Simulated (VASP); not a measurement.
Input of a VASP 6.6.1 run:

INCAR

```
PREC     = Accurate       # precision mode
ENCUT    = 520            # plane-wave cutoff, eV
EDIFF    = 1E-6           # SCF threshold, eV
ISMEAR   = 0              # smearing method
SIGMA    = 0.01           # smearing width, eV
LREAL    = False          # projectors in reciprocal space
LASPH    = True           # aspherical terms in the spheres
NELM     = 60             # most SCF steps
ALGO     = Normal         # electronic algorithm
ISIF     = 2              # what is computed and relaxed
LWAVE    = False          # write WAVECAR
LCHARG   = False          # write CHGCAR
LDIPOL   = True         
IDIPOL   = 3            
DIPOL    = 0.5 0.5 0.309
GGA      = PE             # functional
NBANDS   = 15             # bands
```

File KPOINTS:

```
Automatic mesh
0
Gamma
  6 6 1
```

Contents of POSCAR:

```
SiSeS
1.0
    3.3923958128      0.0000000000      0.0000000000
   -1.6961979064      2.9379009536      0.0000000000
    0.0000000000      0.0000000000     29.1716634352
Si S Se
1 1 1
Direct
    0.0000000000      0.0000000000      0.3102008458
    0.3333333333      0.6666666667      0.3544682641
    0.6666666667      0.3333333333      0.2608866117
```

Potentials or basis: VASP PAW PBE potentials, release 64 (Si, S, Se).

Command:

```console
$ cat potpaw_PBE.64/Si/POTCAR potpaw_PBE.64/S/POTCAR potpaw_PBE.64/Se/POTCAR > POTCAR
$ mpirun -np 1 vasp_std > vasp.out
```

**Question.** What does it give for the largest force?

**Answer.** 0.274 eV/Å.

**Question.** Estimate the band gap on the k mesh.

**Answer.** 0.77 eV, indirect (least direct gap 1.45 eV).

Forces in eV/Å, atoms in the order of the input:
```
Si   0.000  0.000  0.092
S    0.000  0.000  0.182
Se   0.000  0.000 -0.274
```

The PBE single point behind this (3 atoms in its input) needed 48 s on one MPI rank of AMD EPYC 9R45 (Zen 5). The host was shared with other jobs.
